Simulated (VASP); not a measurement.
Input of a VASP 6.6.1 run:

The input INCAR:

```
  PREC = Accurate
  ENCUT = 520
  EDIFF = 1E-6
  ISMEAR = -1
  SIGMA = 0.01
  LREAL = F
  LASPH = T
  NELM = 120
  ALGO = Normal
  ISIF = 2
  LWAVE = F
  LCHARG = T
  GGA = PE
  LELF = T
  LVHAR = T
  NELECT = 136.0
  NBANDS = 85
  GGA_COMPAT = F
```

File KPOINTS:

```
Automatic mesh
0
Gamma
  1 1 1
```

The input POSCAR:

```
TiSi10N16
1.0
    7.6633883300      0.0000000000      0.0000000000
   -3.8316941700      6.6366889800      0.0000000000
    0.0000000000      0.0000000000      5.8522780000
Si Ti N
10 1 16
Direct
    0.2080182319      0.8087742271      0.3766451286
    0.8081603108      0.5841335961      0.1271175088
    0.1828223332      0.4074533262      0.3732657608
    0.5912552372      0.7741652525      0.3756774712
    0.7753162588      0.1780240122      0.1155888357
    0.2225842213      0.8442039422      0.8786059035
    0.8122611507      0.5882785847      0.6273403280
    0.1848323241      0.4158624893      0.8729997105
    0.5308325180      0.6627913427      0.8740890299
    0.7780409447      0.1770944824      0.6365618653
    0.4700367592      0.1972441384      0.3859850814
    0.3305998059      0.6668508971      0.3780715817
    0.6731618677      0.3293258139      0.1374032471
    0.9501124979      0.6574047711      0.3761885543
    0.2750313331      0.9496010765      0.1399125264
    0.6739448853      0.7129961965      0.1316263513
    0.3474181979      0.3280075361      0.3694937253
    0.0380233970      0.3273403359      0.1250533553
    0.6930601063      0.0373064040      0.3761355834
    0.3145949638      0.6819861551      0.8765458510
    0.6799499322      0.3330553845      0.6197866882
    0.9514311865      0.6712445036      0.8783639465
    0.2722059738      0.9488348812      0.6153072359
    0.6791888990      0.7178358085      0.6196708359
    0.3949254407      0.4078798944      0.8663576816
    0.0392377438      0.3236002179      0.6221744763
    0.7186744346      0.0460042652      0.8764240181
```

Potentials or basis: VASP PAW PBE potentials, release 64 (Si, Ti_sv, N).

Run with:

```console
$ cat potpaw_PBE.64/Si/POTCAR potpaw_PBE.64/Ti_sv/POTCAR potpaw_PBE.64/N/POTCAR > POTCAR
$ mpirun -np 1 vasp_gam > vasp.out
```

(1) Predict the largest force.

Answers

(1) 0.253 eV/Å.

Caveat: the k points lie up to 1.07 Å⁻¹ apart, too coarse for converged energies, forces and pressures; the cell carries a net charge on a neutralising background, which shifts energy and pressure.

Timing: the PBE single point behind this (27 atoms in its input) took 86 s of wall time on one MPI rank of Intel Xeon (Emerald Rapids). The host was shared, so the time is rough.
